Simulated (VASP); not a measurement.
Here is a VASP 6.6.1 calculation.

INCAR

```
SYSTEM = SiO2
ALGO = Normal ; EDIFF = 1E-6
ENCUT = 520 ; ISIF = 2
ISMEAR = 0 ; LASPH = .TRUE.
LCHARG = .TRUE. ; LELF = .TRUE.
LREAL = .FALSE. ; LVHAR = .TRUE.
LWAVE = .FALSE. ; NBANDS = 25
NELM = 100 ; PREC = Accurate
SIGMA = 0.02
```

Contents of KPOINTS:

```
k-points
0
G
  8 8 8
  0 0 0
```

POSCAR

```
SiO2
1.0
   -2.4621612530      2.4621612530      3.6436921332
    2.4621612530     -2.4621612530      3.6436921332
    2.4621612530      2.4621612530     -3.6436921332
Si O
2 4
Direct
    0.0000000000      0.0000000000      0.0000000000
    0.7500000000      0.2500000000      0.5000000000
    0.9743669454      0.6250000000      0.8493669454
    0.3750000000      0.2243669454      0.3493669454
    0.7756330546      0.1250000000      0.1506330546
    0.8750000000      0.0256330546      0.6506330546
```

Potentials or basis: VASP PAW LDA potentials, release 64 (Si, O).

Command:

```console
$ cat potpaw_LDA.64/Si/POTCAR potpaw_LDA.64/O/POTCAR > POTCAR
$ mpirun -np 1 vasp_std > vasp.out
```

Task: Predict the pressure.

Result: 0.6 GPa.

Task: Estimate the largest force.

Result: 0.028 eV/Å.

Forces in eV/Å, atoms in the order of the input:
```
Si   0.000  0.000  0.000
Si   0.000  0.000  0.000
O    0.000  0.028  0.000
O    0.028  0.000  0.000
O    0.000 -0.028  0.000
O   -0.028  0.000  0.000
```

Time and hardware: a run of the LDA single point behind this (6 atoms in its input) took 2 min on one MPI rank of Intel Xeon Platinum 8259CL (Skylake/Cascade Lake). The host was shared with other jobs.
